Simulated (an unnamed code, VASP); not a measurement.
## Li2O in VASP and in the unnamed code

```
Li O
1.0
     0.00000    2.35280    2.35280
     2.30950    0.04330    2.30950
     2.30950    2.30950    0.04330
Li O
2 1
Direct
  0.25000 0.25000 0.25000
  0.75000 0.75000 0.75000
  0.00000 0.00000 0.00000
```

Change from the starting cell: strain +0.0375 x Voigt [0, 0, 0, 1, 0, 0], atoms carried along.

Alike in both runs: task single point; functional PBE; k mesh 8 × 8 × 8; occupations gaussian, width 0.05 eV; no spin polarisation.

|  | VASP | unnamed code |
| --- | --- | --- |
| version | VASP 6.6.1 | unnamed code |
| potentials or method | VASP PAW PBE potentials, release 64 (Li_sv, O), cutoff 750 eV | scalar-relativistic, plane waves, PAW |
| valence electrons in the cell | 12 | 12 |

```csv
,VASP,unnamed code,unnamed code less VASP
gap on the k mesh at the Fermi level (eV),4.93,4.94,+0.012
least direct gap on the mesh (eV),5.21,5.20,-0.002
pressure (GPa),0.2,0.5,+0.32
"traceless stress, the component that is largest in VASP (GPa)",-2.14,-2.11,+0.033
rms of the force components (eV/Å),0.004,0.001,-0.0022
```

Atom by atom the forces differ by 0.002 eV/Å (rms over components).

How long it took:

- unnamed code: 2.1 s of wall time on 1 thread of an Arm Neoverse V1, started by `dft run input.yaml --threads 1 --pin off --max-ram 2560MiB --backend cpu --events-out ev --progress --plain --runs-dir out`.

Each time is that of a single run on a shared host, so it is rough. A run may also have computed things that aren't shown. The unnamed code was a development build. These times show the scale of the cost.
